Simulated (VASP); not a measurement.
# InBiO2 (P4mm) in VASP: single point with PBE

Aim: the single point of InBiO2 with PBE.

Program: VASP 6.6.1. These are calculated values, not measurements. Logs are shortened: lines on timing, memory, paths and dates and some standing lists are left out, and cuts for length are marked.

## (1) The cell of the first run

The structure is tetragonal, space group P4mm (No. 99). The conventional cell has a = 3.919 Å, b = 3.919 Å, c = 4.963 Å, α = 90.00°, β = 90.00°, γ = 90.00°. Within 3.1 Å of In (site symmetry 4mm) lie 4 O at 2.33 Å. Within 3.0 Å of Bi (site symmetry 4mm) lie 4 O at 2.26 Å. Within 3.0 Å of O (site symmetry 2mm) lie 2 Bi at 2.26 Å and 2 In at 2.33 Å and 4 O at 2.77 Å.

## (2) Single point, PBE

Contents of INCAR:

```
  PREC = Accurate
  ENCUT = 600
  EDIFF = 1E-6
  ISMEAR = 0
  SIGMA = 0.1
  LREAL = False
  LASPH = True
  NELM = 120
  ALGO = Normal
  ISIF = 2
  LWAVE = False
  LCHARG = False
  GGA = PE
  NBANDS = 28
  GGA_COMPAT = False
```

Contents of KPOINTS:

```
regular mesh
0
Gamma
  4 4 4
```

Contents of POSCAR:

```
InBiO2
1.0
    3.9186905107      0.0000000000      0.0000000000
    0.0000000000      3.9186905107      0.0000000000
    0.0000000000      0.0000000000      4.9633775404
In Bi O
1 1 2
Direct
    0.5000000000      0.5000000000      0.7374384736
    0.0000000000      0.0000000000      0.2199526580
    0.0000000000      0.5000000000      0.9913044342
    0.5000000000      0.0000000000      0.9913044342
```

Potentials or basis: VASP PAW PBE potentials, release 64 (In_d, Bi_d, O).

On the command line:

```
$ cat potpaw_PBE.64/In_d/POTCAR potpaw_PBE.64/Bi_d/POTCAR potpaw_PBE.64/O/POTCAR > POTCAR
$ mpirun -np 1 vasp_std > vasp.out
```

OUTCAR:

```text
PREC = Accurate
   ENCUT = 600
   EDIFF = 1E-6
   ISMEAR = 0
   LREAL = False
   LASPH = True
   NELM = 120
   ISIF = 2
   GGA = PE

 ion  position               nearest neighbor table
   1  0.500  0.500  0.737-   3 2.33   4 2.33   4 2.33   3 2.33   2 3.66   2 3.66   2 3.66   2 3.66
                             2 3.78   2 3.78   2 3.78   2 3.78
   2  0.000  0.000  0.220-   3 2.26   4 2.26   3 2.26   4 2.26   1 3.66   1 3.66   1 3.66   1 3.66
                             1 3.78   1 3.78   1 3.78   1 3.78
   3  0.000  0.500  0.991-   2 2.26   2 2.26   1 2.33   1 2.33
   4  0.500  0.000  0.991-   2 2.26   2 2.26   1 2.33   1 2.33

  LATTYP: Found a simple tetragonal cell.
 ALAT       =     3.9186905107
 C/A-ratio  =     1.2665908489

  Lattice vectors:

 A1 = (   3.9186905107,   0.0000000000,   0.0000000000)
 A2 = (   0.0000000000,   3.9186905107,   0.0000000000)
 A3 = (   0.0000000000,   0.0000000000,   4.9633775404)

Analysis of symmetry for initial positions (statically):
=====================================================================
 Subroutine PRICEL returns:
 Original cell was already a primitive cell.

 Routine SETGRP: Setting up the symmetry group for a
 simple tetragonal supercell.

 Subroutine GETGRP returns: Found  8 space group operations
 (whereof  8 operations were pure point group operations)
 out of a pool of 16 trial point group operations.

The static configuration has the point symmetry C_4v.

Analysis of symmetry for dynamics (positions and initial velocities):
=====================================================================
 Subroutine PRICEL returns:
 Original cell was already a primitive cell.

 Routine SETGRP: Setting up the symmetry group for a
 simple tetragonal supercell.

 Subroutine GETGRP returns: Found  8 space group operations
 (whereof  8 operations were pure point group operations)
 out of a pool of 16 trial point group operations.

The dynamic configuration has the point symmetry C_4v.

 Subroutine INISYM returns: Found  8 space group operations
 (whereof  8 operations are pure point group operations),
 and found     1 'primitive' translations

----------------------------------------------------------------------------------------

                                     Primitive cell

  volume of cell :      76.2183

  direct lattice vectors                    reciprocal lattice vectors
     3.918690511  0.000000000  0.000000000     0.255187287  0.000000000  0.000000000
     0.000000000  3.918690511  0.000000000     0.000000000  0.255187287  0.000000000
     0.000000000  0.000000000  4.963377540     0.000000000  0.000000000  0.201475707

  length of vectors
     3.918690511  3.918690511  4.963377540     0.255187287  0.255187287  0.201475707

  position of ions in fractional coordinates (direct lattice)
     0.500000000  0.500000000  0.737438474
     0.000000000  0.000000000  0.219952658
     0.000000000  0.500000000  0.991304434
     0.500000000  0.000000000  0.991304434

  ion indices of the primitive-cell ions
   primitive index   ion index
                 1           1
                 2           2
                 3           3
                 4           4

----------------------------------------------------------------------------------------

 KPOINTS: regular mesh

Automatic generation of k-mesh.
 Grid dimensions read from file:
 generate k-points for:    4    4    4

 Generating k-lattice:

  Cartesian coordinates                     Fractional coordinates (reciprocal lattice)
     0.063796822  0.000000000  0.000000000     0.250000000  0.000000000  0.000000000
     0.000000000  0.063796822  0.000000000     0.000000000  0.250000000  0.000000000
     0.000000000  0.000000000  0.050368927     0.000000000  0.000000000  0.250000000

  Length of vectors
     0.063796822  0.063796822  0.050368927

  Shift w.r.t. Gamma in fractional coordinates (k-lattice)
     0.000000000  0.000000000  0.000000000

 Subroutine IBZKPT returns following result:
 ===========================================

 Found     18 irreducible k-points:

 Following reciprocal coordinates:
            Coordinates               Weight
  0.000000  0.000000  0.000000      1.000000
  0.250000  0.000000  0.000000      4.000000
  0.500000  0.000000  0.000000      2.000000
  0.250000  0.250000  0.000000      4.000000
  0.500000  0.250000  0.000000      4.000000
  0.500000  0.500000  0.000000      1.000000
[... 10 lines left out ...]
  0.500000  0.250000  0.500000      4.000000
  0.500000  0.500000  0.500000      1.000000
   k-points           NKPTS =     18   k-points in BZ     NKDIM =     18   number of bands    NBANDS=     28
   number of dos      NEDOS =    301   number of ions     NIONS =      4
   total plane-waves  NPLWV =  40960
   dimension x,y,z NGX =    32 NGY =   32 NGZ =   40
   dimension x,y,z NGXF=    64 NGYF=   64 NGZF=   80
   ions per type =               1   1   2
   NGX,Y,Z   is equivalent  to a cutoff of  13.58, 13.58, 13.40 a.u.
   NGXF,Y,Z  is equivalent  to a cutoff of  27.15, 27.15, 26.80 a.u.
 SYSTEM =  unknown system
   PREC   = accura    normal or accurate (medium, high low for compatibility)
   ISTART =      0    job   : 0-new  1-cont  2-samecut
   ICHARG =      2    charge: 1-file 2-atom 10-const
   ISPIN  =      1    spin polarized calculation?
   LNONCOLLINEAR =      F non collinear calculations
   LSORBIT =      F    spin-orbit coupling
   LASPH  =      T    aspherical Exc in radial PAW
   ENCUT  =  600.0 eV  44.10 Ry    6.64 a.u.   7.83  7.83  9.91*2*pi/ulx,y,z
   NELM   =    120;   NELMIN=  2; NELMDL= -5     # of ELM steps
   EDIFF  = 0.1E-05   stopping-criterion for ELM
   LREAL  =      F    real-space projection
   EDIFFG = 0.1E-04   stopping-criterion for IOM
   NSW    =      0    number of steps for IOM
   IBRION =     -1    ionic relax: 0-MD 1-quasi-New 2-CG
   NFREE  =      0    steps in history (QN), initial steepest desc. (CG)
   ISIF   =      2    stress and relaxation
   ISYM   =      2    0-nonsym 1-usesym 2-fastsym
   POTIM  = 0.5000    time-step for ionic-motion
   TEBEG  =    0.0;   TEEND  =   0.0 temperature during run
   PSTRESS=    0.0 pullay stress
   NELECT =      40.0000    total number of electrons
   NUPDOWN=      -1.0000    fix difference up-down
   EMIN   =  10.00;   EMAX   =-10.00  energy-range for DOS
   EFERMI =   0.00;   METHOD = LEGACY
   ISMEAR =     0;   SIGMA  =   0.10  broadening in eV -4-tet -1-fermi 0-gaus
   EFERMI_NEDOS =   21; number of points for ismear=-14 and -15
   IALGO  =     38    algorithm
   IMIX   =      4    mixing-type and parameters
     AMIX     =   0.40;   BMIX     =  1.00
     AMIX_MAG =   1.60;   BMIX_MAG =  1.00
  volume/ion in A,a.u.               =      19.05       128.59
  Fermi-wavevector in a.u.,A,eV,Ry     =   1.320510  2.495402 23.725119  1.743747
  Thomas-Fermi vector in A             =   2.450331
   LORBIT       =      0    0 simple, 1 ext, 2 COOP (PROOUT), +10 PAW based schemes
   GGA     = PE    functional components
   LHFCALC =     F    Hartree Fock is set to
   AEXX    =    0.0000 exact exchange contribution
   IVDW    =     0    specifies the selected vdW correction
   LEPSILON=     F    determine dielectric tensor
   LRPA    =     F    only Hartree local field effects (RPA)
 non-spin polarized calculation
 Gauss-broadening in eV      SIGMA  =   0.10
  energy-cutoff  :      600.00
  volume of cell :       76.22
 maximum number of plane-waves:      2568
 NGX is ok and might be reduce to    32

 number of electron      39.9999984 magnetization

 Free energy of the ion-electron system (eV)
  ---------------------------------------------------
  ext. energy  EPLUGINS =         0.00000000
  ---------------------------------------------------
  free energy    TOTEN  =       -20.55347792 eV

  energy without entropy =      -20.55293518  energy(sigma->0) =      -20.55320655

 E-fermi :   6.2571     XC(G=0):  -9.9888

 val. band max:        6.1454781061   @ k =   0.5000   0.5000   0.0000
 cond. band min:       6.3915565741   @ k =   0.5000   0.5000   0.0000
 fundamental gap:      0.2460784679
 Fermi energy:         6.2570945271

 k-point     1 :       0.0000    0.0000    0.0000
  band No.  band energies     occupation
      1     -17.4117      2.00000
      2     -17.2632      2.00000
      3     -17.2507      2.00000
      4     -17.2507      2.00000
      5     -17.1883      2.00000
      6     -13.3599      2.00000
[... 20 lines left out ...]
     27      12.9751      0.00000
     28      13.3930      0.00000

 k-point     2 :       0.2500    0.0000    0.0000
  band No.  band energies     occupation
      1     -17.3830      2.00000
      2     -17.2935      2.00000
      3     -17.2495      2.00000
      4     -17.2419      2.00000
      5     -17.1955      2.00000
      6     -13.0447      2.00000
[... 20 lines left out ...]
     27      13.4379      0.00000
     28      16.2041      0.00000

 k-point     3 :       0.5000    0.0000    0.0000
  band No.  band energies     occupation
      1     -17.3548      2.00000
      2     -17.3311      2.00000
      3     -17.2484      2.00000
      4     -17.2245      2.00000
      5     -17.2028      2.00000
      6     -12.4353      2.00000
[... 20 lines left out ...]
     27      14.4957      0.00000
     28      14.6529      0.00000

 k-point     4 :       0.2500    0.2500    0.0000
  band No.  band energies     occupation
      1     -17.3627      2.00000
      2     -17.3089      2.00000
      3     -17.2439      2.00000
      4     -17.2392      2.00000
      5     -17.2034      2.00000
      6     -12.7732      2.00000
[... 392 lines left out ...]
     27      15.7035      0.00000
     28      17.1587      0.00000

 k-point    17 :       0.5000    0.2500    0.5000
  band No.  band energies     occupation
      1     -17.3557      2.00000
      2     -17.3321      2.00000
      3     -17.2387      2.00000
      4     -17.2153      2.00000
      5     -17.2111      2.00000
      6     -12.2510      2.00000
[... 20 lines left out ...]
     27      15.6596      0.00000
     28      17.1989      0.00000

 k-point    18 :       0.5000    0.5000    0.5000
  band No.  band energies     occupation
      1     -17.3534      2.00000
      2     -17.3534      2.00000
      3     -17.2225      2.00000
      4     -17.2193      2.00000
      5     -17.1933      2.00000
      6     -12.0519      2.00000
[... 20 lines left out ...]
     27      15.6579      0.00000
     28      17.3958      0.00000

------------------------ aborting loop because EDIFF is reached ----------------------------------------

  FORCE on cell =-STRESS in cart. coord.  units (eV):
  Direction    XX          YY          ZZ          XY          YZ          ZX
  --------------------------------------------------------------------------------------
  -------------------------------------------------------------------------------------
  Total        0.1313934      0.1313934      0.3397703      0.0000000      0.0000000      0.0000000
  in kB        2.7620072      2.7620072      7.1422783      0.0000000      0.0000000      0.0000000
  external PRESSURE =       4.2220976 kB  Pullay stress =       0.0000000 kB

 VOLUME and BASIS-vectors are now :
 -----------------------------------------------------------------------------
  energy-cutoff  :      600.00
  volume of cell :       76.22
      direct lattice vectors                 reciprocal lattice vectors
     3.918690511  0.000000000  0.000000000     0.255187287  0.000000000  0.000000000
     0.000000000  3.918690511  0.000000000     0.000000000  0.255187287  0.000000000
     0.000000000  0.000000000  4.963377540     0.000000000  0.000000000  0.201475707

 POSITION                                       TOTAL-FORCE (eV/Angst)
 -----------------------------------------------------------------------------------
      1.95935      1.95935      3.66019         0.000000      0.000000     -0.039426
      0.00000      0.00000      1.09171         0.000000     -0.000000      0.038926
      0.00000      1.95935      4.92022         0.000000     -0.000000      0.000250
      1.95935      0.00000      4.92022         0.000000     -0.000000      0.000250
 -----------------------------------------------------------------------------------
    total drift:                                0.000000      0.000000      0.000182

  FREE ENERGIE OF THE ION-ELECTRON SYSTEM (eV)
  ---------------------------------------------------
  free  energy   TOTEN  =       -20.5534779200 eV

  energy  without entropy=      -20.5529351817  energy(sigma->0) =      -20.55320655
```

It took 60 s on 1 thread of Intel Xeon 8481C, shared host; peak memory 0.21 GiB.

Results:

```yaml
Free_energy: -20.5535 eV
Pressure: 0.4 GPa
Largest_force: 0.039 eV/Å
Band_gap_on_the_k_mesh: 0.25 eV
```

Forces on the atoms (eV/Å):
```
In   0.000  0.000 -0.039
Bi   0.000  0.000  0.039
O    0.000  0.000  0.000
O    0.000  0.000  0.000
```

Levels at points of the mesh, in eV from the valence-band top:
```csv
k point,band 18,band 19,band 20,band 21,band 22,band 23
"(0.00, 0.00, 0.00)",-2.49,-2.49,-0.74,1.88,4.02,4.02
"(0.50, 0.00, 0.00)",-3.48,-3.19,-1.50,2.12,3.66,4.55
"(0.50, 0.50, 0.00)",-2.26,-1.65,0.00,0.25,0.25,3.73
"(0.00, 0.00, 0.50)",-2.50,-2.50,-1.73,1.89,2.89,2.89
"(0.50, 0.00, 0.50)",-3.43,-2.41,-0.59,1.93,2.85,4.25
"(0.50, 0.50, 0.50)",-2.26,-1.65,-0.83,2.21,2.21,4.21
```

Caveat: spin-orbit coupling is left out, which moves the levels of the heavy elements.
